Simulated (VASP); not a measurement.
# SnSe2 in VASP: single point with PBE

Aim: the single point of SnSe2 with PBE.

Program: VASP 6.6.1. These are calculated values, not measurements. Logs are shortened: lines on timing, memory, paths and dates and some standing lists are left out, and cuts for length are marked.

### 1 The cell of the first run

The typed cell holds 3 atoms: a = 4.027 Å, b = 3.883 Å, c = 6.859 Å, α = 90.00°, β = 90.00°, γ = 121.24°.

### 2 Single point, PBE

INCAR

```
ALGO = Normal
EDIFF = 1E-6
ENCUT = 500
GGA = PE
GGA_COMPAT = F
ISIF = 2
ISMEAR = 0
LASPH = T
LCHARG = F
LREAL = F
LWAVE = F
NBANDS = 20
NELM = 120
PREC = Accurate
SIGMA = 0.02
```

KPOINTS

```
k-points
0
Gamma
  12 12 4
```

POSCAR

```
SnSe2
1.0
    4.0265392004     -0.0002047209      0.0000000000
   -2.0134383700      3.3200958608      0.0000000000
    0.0000000000      0.0000000000      6.8591845606
Sn Se
1 2
Direct
    0.0000000000      0.0000000000      0.0000000000
    0.6662756459      0.3325247703      0.7702045118
    0.3337243541      0.6674752297      0.2297954882
```

Potentials or basis: VASP PAW PBE potentials, release 64 (Sn_d, Se).

Started as:

```console
cat potpaw_PBE.64/Sn_d/POTCAR potpaw_PBE.64/Se/POTCAR > POTCAR
mpirun -np 1 vasp_std > vasp.out
```

OUTCAR:

```text
EDIFF = 1E-6
   ENCUT = 500
   GGA = PE
   ISIF = 2
   ISMEAR = 0
   LASPH = T
   LREAL = F
   NELM = 120
   PREC = Accurate

 ion  position               nearest neighbor table
   1  0.000  0.000  0.000-   3 2.72   2 2.72   2 2.79   3 2.79   2 2.79   3 2.79
   2  0.666  0.333  0.770-   1 2.72   1 2.79   1 2.79
   3  0.334  0.667  0.230-   1 2.72   1 2.79   1 2.79

  Warning from LATTYP: Monoclinic adjustment (A1->A3, A2->A1, A3->A2)!
  Warning from LATTYP: Got some problem with cell dimensions!
  Tried to take original basis but could not verify dimensions!
  LATTYP: Found a simple monoclinic cell.
 ALAT       =     3.8825574219
 B/A-ratio  =     1.7666666105
 C/A-ratio  =     1.0000901649
 COS(beta)  =    -0.4622766027

  Lattice vectors:

 A1 = (   2.0131008304,   3.3198911399,   0.0000000000)
 A2 = (   0.0000000000,   0.0000000000,   6.8591845606)
 A3 = (   2.0134383700,  -3.3200958608,   0.0000000000)

Analysis of symmetry for initial positions (statically):
=====================================================================
 Subroutine PRICEL returns:
 Original cell was already a primitive cell.

 Routine SETGRP: Setting up the symmetry group for a
 simple monoclinic supercell.

 Subroutine GETGRP returns: Found  2 space group operations
 (whereof  2 operations were pure point group operations)
 out of a pool of  4 trial point group operations.

The static configuration has the point symmetry S_2 .

Analysis of symmetry for dynamics (positions and initial velocities):
=====================================================================
 Subroutine PRICEL returns:
 Original cell was already a primitive cell.

 Routine SETGRP: Setting up the symmetry group for a
 simple monoclinic supercell.

 Subroutine GETGRP returns: Found  2 space group operations
 (whereof  2 operations were pure point group operations)
 out of a pool of  4 trial point group operations.

The dynamic configuration has the point symmetry S_2 .

 Subroutine INISYM returns: Found  2 space group operations
 (whereof  2 operations are pure point group operations),
 and found     1 'primitive' translations

----------------------------------------------------------------------------------------

                                     Primitive cell

  volume of cell :      91.6942

  direct lattice vectors                    reciprocal lattice vectors
     4.026539200 -0.000204721  0.000000000     0.248359890  0.150615330  0.000000000
    -2.013438370  3.320095861  0.000000000     0.000015314  0.301205410  0.000000000
     0.000000000  0.000000000  6.859184561     0.000000000  0.000000000  0.145789925

  length of vectors
     4.026539206  3.882907492  6.859184561     0.290461035  0.301205410  0.145789925

  position of ions in fractional coordinates (direct lattice)
     0.000000000  0.000000000  0.000000000
     0.666275646  0.332524770  0.770204512
     0.333724354  0.667475230  0.229795488

  ion indices of the primitive-cell ions
   primitive index   ion index
                 1           1
                 2           2
                 3           3

----------------------------------------------------------------------------------------

 KPOINTS: k-points

Automatic generation of k-mesh.
 Grid dimensions read from file:
 generate k-points for:   12   12    4

 Generating k-lattice:

  Cartesian coordinates                     Fractional coordinates (reciprocal lattice)
     0.020696658  0.012551277  0.000000000     0.083333333  0.000000000  0.000000000
     0.000001276  0.025100451  0.000000000    -0.000000000  0.083333333  0.000000000
     0.000000000  0.000000000  0.036447481     0.000000000  0.000000000  0.250000000

  Length of vectors
     0.024205086  0.025100451  0.036447481

  Shift w.r.t. Gamma in fractional coordinates (k-lattice)
     0.000000000  0.000000000  0.000000000

 Subroutine IBZKPT returns following result:
 ===========================================

 Found    292 irreducible k-points:

 Following reciprocal coordinates:
            Coordinates               Weight
  0.000000  0.000000  0.000000      1.000000
  0.083333  0.000000  0.000000      2.000000
  0.166667  0.000000  0.000000      2.000000
  0.250000  0.000000  0.000000      2.000000
  0.333333  0.000000  0.000000      2.000000
  0.416667  0.000000  0.000000      2.000000
[... 16 lines left out ...]
  0.250000  0.166667  0.000000      2.000000
  0.333333  0.166667  0.000000      2.000000
 [... further k-points ...]
   k-points           NKPTS =    292   k-points in BZ     NKDIM =    292   number of bands    NBANDS=     20
   number of dos      NEDOS =    301   number of ions     NIONS =      3
   total plane-waves  NPLWV =  42000
   dimension x,y,z NGX =    30 NGY =   28 NGZ =   50
   dimension x,y,z NGXF=    60 NGYF=   56 NGZF=  100
   ions per type =               1   2
   NGX,Y,Z   is equivalent  to a cutoff of  12.39, 11.99, 12.12 a.u.
   NGXF,Y,Z  is equivalent  to a cutoff of  24.77, 23.98, 24.24 a.u.
 SYSTEM =  unknown system
   PREC   = accura    normal or accurate (medium, high low for compatibility)
   ISTART =      0    job   : 0-new  1-cont  2-samecut
   ICHARG =      2    charge: 1-file 2-atom 10-const
   ISPIN  =      1    spin polarized calculation?
   LNONCOLLINEAR =      F non collinear calculations
   LSORBIT =      F    spin-orbit coupling
   LASPH  =      T    aspherical Exc in radial PAW
   ENCUT  =  500.0 eV  36.75 Ry    6.06 a.u.   7.34  7.08 12.51*2*pi/ulx,y,z
   NELM   =    120;   NELMIN=  2; NELMDL= -5     # of ELM steps
   EDIFF  = 0.1E-05   stopping-criterion for ELM
   LREAL  =      F    real-space projection
   EDIFFG = 0.1E-04   stopping-criterion for IOM
   NSW    =      0    number of steps for IOM
   IBRION =     -1    ionic relax: 0-MD 1-quasi-New 2-CG
   NFREE  =      0    steps in history (QN), initial steepest desc. (CG)
   ISIF   =      2    stress and relaxation
   ISYM   =      2    0-nonsym 1-usesym 2-fastsym
   POTIM  = 0.5000    time-step for ionic-motion
   TEBEG  =    0.0;   TEEND  =   0.0 temperature during run
   PSTRESS=    0.0 pullay stress
   NELECT =      26.0000    total number of electrons
   NUPDOWN=      -1.0000    fix difference up-down
   EMIN   =  10.00;   EMAX   =-10.00  energy-range for DOS
   EFERMI =   0.00;   METHOD = LEGACY
   ISMEAR =     0;   SIGMA  =   0.02  broadening in eV -4-tet -1-fermi 0-gaus
   EFERMI_NEDOS =   21; number of points for ismear=-14 and -15
   IALGO  =     38    algorithm
   IMIX   =      4    mixing-type and parameters
     AMIX     =   0.40;   BMIX     =  1.00
     AMIX_MAG =   1.60;   BMIX_MAG =  1.00
  volume/ion in A,a.u.               =      30.56       206.26
  Fermi-wavevector in a.u.,A,eV,Ry     =   1.075521  2.032439 15.738465  1.156745
  Thomas-Fermi vector in A             =   2.211379
   LORBIT       =      0    0 simple, 1 ext, 2 COOP (PROOUT), +10 PAW based schemes
   GGA     = PE    functional components
   LHFCALC =     F    Hartree Fock is set to
   AEXX    =    0.0000 exact exchange contribution
   IVDW    =     0    specifies the selected vdW correction
   LEPSILON=     F    determine dielectric tensor
   LRPA    =     F    only Hartree local field effects (RPA)
 non-spin polarized calculation
 Gauss-broadening in eV      SIGMA  =   0.02
  energy-cutoff  :      500.00
  volume of cell :       91.69
 maximum number of plane-waves:      2350
 NGX is ok and might be reduce to    30

 number of electron      26.0000006 magnetization

 Free energy of the ion-electron system (eV)
  ---------------------------------------------------
  ext. energy  EPLUGINS =         0.00000000
  ---------------------------------------------------
  free energy    TOTEN  =       -11.84378027 eV

  energy without entropy =      -11.84378027  energy(sigma->0) =      -11.84378027

 E-fermi :   2.5405     XC(G=0):  -8.5673

 val. band max:        2.4465535704   @ k =  -0.1667   0.1667   0.0000
 cond. band min:       3.0055493839   @ k =   0.0000   0.5000   0.2500
 fundamental gap:      0.5589958135
 Fermi energy:         2.5404622723

 k-point     1 :       0.0000    0.0000    0.0000
  band No.  band energies     occupation
      1     -18.6782      2.00000
      2     -18.6627      2.00000
      3     -18.6473      2.00000
      4     -18.6398      2.00000
      5     -18.6284      2.00000
      6     -10.7841      2.00000
[... 12 lines left out ...]
     19      10.9419      0.00000
     20      11.3295      0.00000

 k-point     2 :       0.0833    0.0000    0.0000
  band No.  band energies     occupation
      1     -18.6791      2.00000
      2     -18.6623      2.00000
      3     -18.6463      2.00000
      4     -18.6397      2.00000
      5     -18.6289      2.00000
      6     -10.7258      2.00000
[... 12 lines left out ...]
     19      10.5177      0.00000
     20      11.3140      0.00000

 k-point     3 :       0.1667    0.0000    0.0000
  band No.  band energies     occupation
      1     -18.6836      2.00000
      2     -18.6599      2.00000
      3     -18.6444      2.00000
      4     -18.6389      2.00000
      5     -18.6291      2.00000
      6     -10.5555      2.00000
[... 12 lines left out ...]
     19      10.6681      0.00000
     20      11.0243      0.00000

 k-point     4 :       0.2500    0.0000    0.0000
  band No.  band energies     occupation
      1     -18.6920      2.00000
      2     -18.6570      2.00000
      3     -18.6443      2.00000
      4     -18.6358      2.00000
      5     -18.6264      2.00000
      6     -10.2893      2.00000
[... 429 lines left out ...]
 k-point    23 :       0.2500    0.1667    0.0000
  band No.  band energies     occupation
      1     -18.6961      2.00000
      2     -18.6620      2.00000
      3     -18.6476      2.00000
      4     -18.6331      2.00000
      5     -18.6153      2.00000
      6      -9.7940      2.00000
[... 12 lines left out ...]
     19       9.8737      0.00000
     20      11.3620      0.00000

 k-point    24 :       0.3333    0.1667    0.0000
  band No.  band energies     occupation
      1     -18.7007      2.00000
      2     -18.6630      2.00000
      3     -18.6454      2.00000
      4     -18.6308      2.00000
      5     -18.6141      2.00000
      6      -9.4963      2.00000
[... 12 lines left out ...]
     19      10.5365      0.00000
     20      11.4270      0.00000

 [... further k-points ...]

------------------------ aborting loop because EDIFF is reached ----------------------------------------

  FORCE on cell =-STRESS in cart. coord.  units (eV):
  Direction    XX          YY          ZZ          XY          YZ          ZX
  --------------------------------------------------------------------------------------
  -------------------------------------------------------------------------------------
  Total       -1.4972061      0.0253007      0.0297846      0.0016250     -0.0097094      0.0005299
  in kB      -26.1607689      0.4420805      0.5204276      0.0283944     -0.1696526      0.0092596
  external PRESSURE =      -8.3994203 kB  Pullay stress =       0.0000000 kB

 VOLUME and BASIS-vectors are now :
 -----------------------------------------------------------------------------
  energy-cutoff  :      500.00
  volume of cell :       91.69
      direct lattice vectors                 reciprocal lattice vectors
     4.026539200 -0.000204721  0.000000000     0.248359890  0.150615330  0.000000000
    -2.013438370  3.320095861  0.000000000     0.000015314  0.301205410  0.000000000
     0.000000000  0.000000000  6.859184561     0.000000000  0.000000000  0.145789925

 POSITION                                       TOTAL-FORCE (eV/Angst)
 -----------------------------------------------------------------------------------
      0.00000      0.00000      0.00000        -0.000000      0.000000      0.000000
      2.01327      1.10388      5.28297        -0.000117      0.000884     -0.011968
     -0.00017      2.21601      1.57621         0.000117     -0.000884      0.011968
 -----------------------------------------------------------------------------------
    total drift:                                0.000000     -0.000000      0.000000

  FREE ENERGIE OF THE ION-ELECTRON SYSTEM (eV)
  ---------------------------------------------------
  free  energy   TOTEN  =       -11.8437802739 eV

  energy  without entropy=      -11.8437802739  energy(sigma->0) =      -11.84378027
```

Wall time 8.7 min (1 thread of Oxide Virtual Turin-like, shared host); peak memory 0.53 GiB.

What came out:

| Property | Result |
| --- | --- |
| Free energy | -11.8438 eV |
| Pressure | -0.8 GPa |
| Largest force | 0.012 eV/Å |
| Band gap on the k mesh | 0.56 eV (least direct gap 1.06 eV) |

Forces on the atoms (eV/Å):
```
Sn   0.000  0.000  0.000
Se   0.000  0.001 -0.012
Se   0.000 -0.001  0.012
```

Levels at points of the mesh, in eV from the valence-band top:
| k point | band 10 | band 11 | band 12 | band 13 | band 14 | band 15 | band 16 | band 17 |
| --- | --- | --- | --- | --- | --- | --- | --- | --- |
| (0.00, 0.00, 0.00) | -0.58 | -0.31 | -0.23 | -0.14 | 0.93 | 2.86 | 4.26 | 4.75 |
| (0.50, 0.00, 0.00) | -2.39 | -2.03 | -0.74 | -0.19 | 1.04 | 3.97 | 5.61 | 5.78 |
| (0.00, 0.50, 0.00) | -2.48 | -2.20 | -0.70 | -0.47 | 0.67 | 3.56 | 5.26 | 5.71 |
| (0.50, 0.50, 0.00) | -2.39 | -2.03 | -0.74 | -0.19 | 1.04 | 3.98 | 5.61 | 5.78 |
| (0.00, 0.00, 0.50) | -0.66 | -0.47 | -0.27 | -0.08 | 1.83 | 2.79 | 4.17 | 4.65 |
| (0.50, 0.00, 0.50) | -2.12 | -1.84 | -0.56 | -0.31 | 0.78 | 4.30 | 4.97 | 5.86 |
| (0.00, 0.50, 0.50) | -2.43 | -1.85 | -0.61 | -0.60 | 0.57 | 3.94 | 5.04 | 5.63 |
| (0.50, 0.50, 0.50) | -2.12 | -1.84 | -0.56 | -0.31 | 0.78 | 4.30 | 4.97 | 5.86 |

Caveat: semilocal functionals underestimate gaps, and a narrow one can read as zero; spin-orbit coupling is left out, which moves the levels of the heavy elements. A k mesh can miss the band edges.
